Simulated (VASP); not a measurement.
# Tl (Fd-3m) in VASP: notebook

Tl is run at these levels: LDA; tasks: single point.

Everything below comes from runs of VASP 6.6.1. Logs are shortened: lines on timing, memory, paths and dates and some standing lists are left out, and cuts for length are marked.

## (1) The cell of the first run

It takes space group Fd-3m (No. 227, cubic). Conventional cell: a = 5.355 Å, b = 5.355 Å, c = 5.355 Å, α = 90.00°, β = 90.00°, γ = 90.00°. Tl (site symmetry -43m) has 4 Tl at 2.32 Å within 3.1 Å.

This isn't the form of Tl at room conditions, which is hcp.

## (2) Single point, LDA

The input, INCAR:

```
SYSTEM = Tl
ALGO     = Normal         ! electronic algorithm
EDIFF    = 1E-6           ! SCF threshold, eV
ENCUT    = 500            ! plane-wave cutoff, eV
GGA_COMPAT= .FALSE.      
ISIF     = 2              ! what is computed and relaxed
ISMEAR   = -1             ! smearing method
LASPH    = .TRUE.         ! aspherical terms in the spheres
LCHARG   = .FALSE.        ! write CHGCAR
LREAL    = .FALSE.        ! projectors in reciprocal space
LWAVE    = .FALSE.        ! write WAVECAR
NBANDS   = 20             ! bands
NELM     = 120            ! most SCF steps
PREC     = Accurate       ! precision mode
SIGMA    = 0.1            ! smearing width, eV
```

The input, KPOINTS:

```
k-points
0
G
  10 10 10
  0 0 0
```

The input, POSCAR:

```
Tl
1.0
    0.0000000000      2.6776760709      2.6776760709
    2.6776760709      0.0000000000      2.6776760709
    2.6776760709      2.6776760709      0.0000000000
Tl
2
Direct
   -0.1250000000     -0.1250000000     -0.1250000000
    0.1250000000      0.1250000000      0.1250000000
```

Potentials or basis: VASP PAW LDA potentials, release 64 (Tl_d).

Run with:

```console
cat potpaw_LDA.64/Tl_d/POTCAR > POTCAR
mpirun -np 1 vasp_std > vasp.out
```

OUTCAR:

```text
SYSTEM = Tl
   EDIFF = 1E-6
   ENCUT = 500
   ISIF = 2
   ISMEAR = -1
   LASPH = .TRUE.
   LREAL = .FALSE.
   NELM = 120
   PREC = Accurate

 ion  position               nearest neighbor table
   1  0.875  0.875  0.875-   2 2.32   2 2.32   2 2.32   2 2.32
   2  0.125  0.125  0.125-   1 2.32   1 2.32   1 2.32   1 2.32

  LATTYP: Found a face centered cubic cell.
 ALAT       =     5.3553521418

  Lattice vectors:

 A1 = (   0.0000000000,   2.6776760709,   2.6776760709)
 A2 = (   2.6776760709,   0.0000000000,   2.6776760709)
 A3 = (   2.6776760709,   2.6776760709,   0.0000000000)

Analysis of symmetry for initial positions (statically):
=====================================================================
 Subroutine PRICEL returns:
 Original cell was already a primitive cell.

 Routine SETGRP: Setting up the symmetry group for a
 face centered cubic supercell.

 Subroutine GETGRP returns: Found 48 space group operations
 (whereof 12 operations were pure point group operations)
 out of a pool of 48 trial point group operations.

The static configuration has the point symmetry D_3d.
 The point group associated with its full space group is O_h .

Analysis of symmetry for dynamics (positions and initial velocities):
=====================================================================
 Subroutine PRICEL returns:
 Original cell was already a primitive cell.

 Routine SETGRP: Setting up the symmetry group for a
 face centered cubic supercell.

 Subroutine GETGRP returns: Found 48 space group operations
 (whereof 12 operations were pure point group operations)
 out of a pool of 48 trial point group operations.

The dynamic configuration has the point symmetry D_3d.
 The point group associated with its full space group is O_h .

 Subroutine INISYM returns: Found 48 space group operations
 (whereof 12 operations are pure point group operations),
 and found     1 'primitive' translations

----------------------------------------------------------------------------------------

                                     Primitive cell

  volume of cell :      38.3976

  direct lattice vectors                    reciprocal lattice vectors
     0.000000000  2.677676071  2.677676071    -0.186729084  0.186729084  0.186729084
     2.677676071  0.000000000  2.677676071     0.186729084 -0.186729084  0.186729084
     2.677676071  2.677676071  0.000000000     0.186729084  0.186729084 -0.186729084

  length of vectors
     3.786805815  3.786805815  3.786805815     0.323424261  0.323424261  0.323424261

  position of ions in fractional coordinates (direct lattice)
     0.875000000  0.875000000  0.875000000
     0.125000000  0.125000000  0.125000000

  ion indices of the primitive-cell ions
   primitive index   ion index
                 1           1
                 2           2

----------------------------------------------------------------------------------------

 KPOINTS: k-points

Automatic generation of k-mesh.
 Grid dimensions read from file:
 generate k-points for:   10   10   10

 Generating k-lattice:

  Cartesian coordinates                     Fractional coordinates (reciprocal lattice)
    -0.018672908  0.018672908  0.018672908     0.100000000  0.000000000  0.000000000
     0.018672908 -0.018672908  0.018672908     0.000000000  0.100000000  0.000000000
     0.018672908  0.018672908 -0.018672908     0.000000000  0.000000000  0.100000000

  Length of vectors
     0.032342426  0.032342426  0.032342426

  Shift w.r.t. Gamma in fractional coordinates (k-lattice)
     0.000000000  0.000000000  0.000000000

 Subroutine IBZKPT returns following result:
 ===========================================

 Found     47 irreducible k-points:

 Following reciprocal coordinates:
            Coordinates               Weight
  0.000000  0.000000  0.000000      1.000000
  0.100000  0.000000  0.000000      8.000000
  0.200000  0.000000  0.000000      8.000000
  0.300000  0.000000  0.000000      8.000000
  0.400000  0.000000  0.000000      8.000000
  0.500000  0.000000  0.000000      4.000000
[... 16 lines left out ...]
  0.300000  0.300000  0.000000      6.000000
  0.400000  0.300000  0.000000     24.000000
 [... further k-points ...]
   k-points           NKPTS =     47   k-points in BZ     NKDIM =     47   number of bands    NBANDS=     20
   number of dos      NEDOS =    301   number of ions     NIONS =      2
   total plane-waves  NPLWV =  21952
   dimension x,y,z NGX =    28 NGY =   28 NGZ =   28
   dimension x,y,z NGXF=    56 NGYF=   56 NGZF=   56
   ions per type =               2
   NGX,Y,Z   is equivalent  to a cutoff of  12.29, 12.29, 12.29 a.u.
   NGXF,Y,Z  is equivalent  to a cutoff of  24.58, 24.58, 24.58 a.u.
 SYSTEM =  Tl
   PREC   = accura    normal or accurate (medium, high low for compatibility)
   ISTART =      0    job   : 0-new  1-cont  2-samecut
   ICHARG =      2    charge: 1-file 2-atom 10-const
   ISPIN  =      1    spin polarized calculation?
   LNONCOLLINEAR =      F non collinear calculations
   LSORBIT =      F    spin-orbit coupling
   LASPH  =      T    aspherical Exc in radial PAW
   ENCUT  =  500.0 eV  36.75 Ry    6.06 a.u.   6.90  6.90  6.90*2*pi/ulx,y,z
   NELM   =    120;   NELMIN=  2; NELMDL= -5     # of ELM steps
   EDIFF  = 0.1E-05   stopping-criterion for ELM
   LREAL  =      F    real-space projection
[... 7 lines left out ...]
   TEBEG  =    0.0;   TEEND  =   0.0 temperature during run
   PSTRESS=    0.0 pullay stress
   NELECT =      26.0000    total number of electrons
   NUPDOWN=      -1.0000    fix difference up-down
   EMIN   =  10.00;   EMAX   =-10.00  energy-range for DOS
   EFERMI =   0.00;   METHOD = LEGACY
   ISMEAR =    -1;   SIGMA  =   0.10  broadening in eV -4-tet -1-fermi 0-gaus
   EFERMI_NEDOS =   21; number of points for ismear=-14 and -15
   IALGO  =     38    algorithm
   IMIX   =      4    mixing-type and parameters
     AMIX     =   0.40;   BMIX     =  1.00
     AMIX_MAG =   1.60;   BMIX_MAG =  1.00
  volume/ion in A,a.u.               =      19.20       129.56
  Fermi-wavevector in a.u.,A,eV,Ry     =   1.437577  2.716627 28.118193  2.066629
  Thomas-Fermi vector in A             =   2.556640
   LORBIT       =      0    0 simple, 1 ext, 2 COOP (PROOUT), +10 PAW based schemes
   GGA     = CA    functional components
   LHFCALC =     F    Hartree Fock is set to
   AEXX    =    0.0000 exact exchange contribution
   IVDW    =     0    specifies the selected vdW correction
   LEPSILON=     F    determine dielectric tensor
   LRPA    =     F    only Hartree local field effects (RPA)
 non-spin polarized calculation
  energy-cutoff  :      500.00
  volume of cell :       38.40
 maximum number of plane-waves:       990
   NGX = 13   NGY = 13   NGZ = 13

 number of electron      25.9999992 magnetization

 Free energy of the ion-electron system (eV)
  ---------------------------------------------------
  ext. energy  EPLUGINS =         0.00000000
  ---------------------------------------------------
  free energy    TOTEN  =         1.44014863 eV

  energy without entropy =        1.46333554  energy(sigma->0) =        1.45174208

 E-fermi :  11.6343     XC(G=0): -12.3112

 val. band max:       11.5732264776   @ k =   0.2000   0.0000   0.0000
 cond. band min:      11.6679459635   @ k =   0.4000   0.2000   0.0000
 fundamental gap:      0.0947194859
 Fermi energy:        11.6342942839

 k-point     1 :       0.0000    0.0000    0.0000
  band No.  band energies     occupation
      1      -3.4872      2.00000
      2      -3.4872      2.00000
      3      -3.4872      2.00000
      4      -3.3803      2.00000
      5      -3.3803      2.00000
      6      -2.8239      2.00000
[... 12 lines left out ...]
     19      18.8718      0.00000
     20      21.4654      0.00000

 k-point     2 :       0.1000    0.0000    0.0000
  band No.  band energies     occupation
      1      -3.6287      2.00000
      2      -3.6287      2.00000
      3      -3.4935      2.00000
      4      -3.1990      2.00000
      5      -3.1990      2.00000
      6      -2.7195      2.00000
[... 12 lines left out ...]
     19      20.6811      0.00000
     20      21.4610      0.00000

 k-point     3 :       0.2000    0.0000    0.0000
  band No.  band energies     occupation
      1      -3.7373      2.00000
      2      -3.7373      2.00000
      3      -3.5134      2.00000
      4      -3.0020      2.00000
      5      -3.0020      2.00000
      6      -2.5098      2.00000
[... 12 lines left out ...]
     19      20.5050      0.00000
     20      21.9096      0.00000

 k-point     4 :       0.3000    0.0000    0.0000
  band No.  band energies     occupation
      1      -3.7657      2.00000
      2      -3.7657      2.00000
      3      -3.5398      2.00000
      4      -2.9057      2.00000
      5      -2.9057      2.00000
      6      -2.4105      2.00000
[... 12 lines left out ...]
     19      22.4768      0.00000
     20      23.0254      0.00000

 k-point     5 :       0.4000    0.0000    0.0000
  band No.  band energies     occupation
      1      -3.7391      2.00000
      2      -3.7391      2.00000
      3      -3.5604      2.00000
      4      -2.9156      2.00000
      5      -2.9156      2.00000
      6      -2.4330      2.00000
[... 12 lines left out ...]
     19      24.1048      0.00000
     20      24.1048      0.00000
[... 353 lines left out ...]
      6      -2.3677      2.00000
[... 12 lines left out ...]
     19      22.9227      0.00000
     20      24.5365      0.00000

 k-point    22 :      -0.2000    0.2000    0.0000
  band No.  band energies     occupation
      1      -3.9386      2.00000
      2      -3.8088      2.00000
      3      -3.3984      2.00000
      4      -2.9987      2.00000
      5      -2.5011      2.00000
      6      -2.3844      2.00000
[... 12 lines left out ...]
     19      21.8287      0.00000
     20      24.0423      0.00000

 k-point    23 :       0.3000    0.3000    0.0000
  band No.  band energies     occupation
      1      -3.9844      2.00000
      2      -3.6695      2.00000
      3      -3.6695      2.00000
      4      -2.6878      2.00000
      5      -2.6645      2.00000
      6      -2.1667      2.00000
[... 12 lines left out ...]
     19      25.6582      0.00000
     20      25.6592      0.00000

 k-point    24 :       0.4000    0.3000    0.0000
  band No.  band energies     occupation
      1      -3.9956      2.00000
      2      -3.7147      2.00000
      3      -3.6680      2.00000
      4      -2.8495      2.00000
      5      -2.4462      2.00000
      6      -1.9877      2.00000
[... 12 lines left out ...]
     19      25.3589      0.00000
     20      26.1086      0.00000

 [... further k-points ...]
[... 5 lines left out ...]
  --------------------------------------------------------------------------------------
  -------------------------------------------------------------------------------------
  Total       27.0874360     27.0874360     27.0874360      0.0000000      0.0000000     -0.0000000
  in kB     1130.2496268   1130.2496268   1130.2496268      0.0000000      0.0000000     -0.0000000
  external PRESSURE =    1130.2496268 kB  Pullay stress =       0.0000000 kB

 VOLUME and BASIS-vectors are now :
 -----------------------------------------------------------------------------
  energy-cutoff  :      500.00
  volume of cell :       38.40
      direct lattice vectors                 reciprocal lattice vectors
     0.000000000  2.677676071  2.677676071    -0.186729084  0.186729084  0.186729084
     2.677676071  0.000000000  2.677676071     0.186729084 -0.186729084  0.186729084
     2.677676071  2.677676071  0.000000000     0.186729084  0.186729084 -0.186729084

 POSITION                                       TOTAL-FORCE (eV/Angst)
 -----------------------------------------------------------------------------------
      4.68593      4.68593      4.68593         0.000000      0.000000      0.000000
      0.66942      0.66942      0.66942        -0.000000     -0.000000      0.000000
 -----------------------------------------------------------------------------------
    total drift:                                0.000000     -0.000000     -0.000000

  FREE ENERGIE OF THE ION-ELECTRON SYSTEM (eV)
  ---------------------------------------------------
  free  energy   TOTEN  =         1.4401486295 eV

  energy  without entropy=        1.4633355356  energy(sigma->0) =        1.45174208
```

Wall time 20 s (1 thread of Intel Xeon 8481C, shared host); peak memory 0.15 GiB.

Results:

* Free energy: 1.4401 eV
* Pressure: 113.0 GPa
* Band gap on the k mesh: zero (bands 13 and 14 overlap by 8.91 eV)

Caveat: the cell stands under pressure; spin-orbit coupling is left out, which moves the levels of the heavy elements.

(Part 1 of 2 ends here.)

The gap in the log of VASP goes by the Fermi energy; the results here count the filled bands.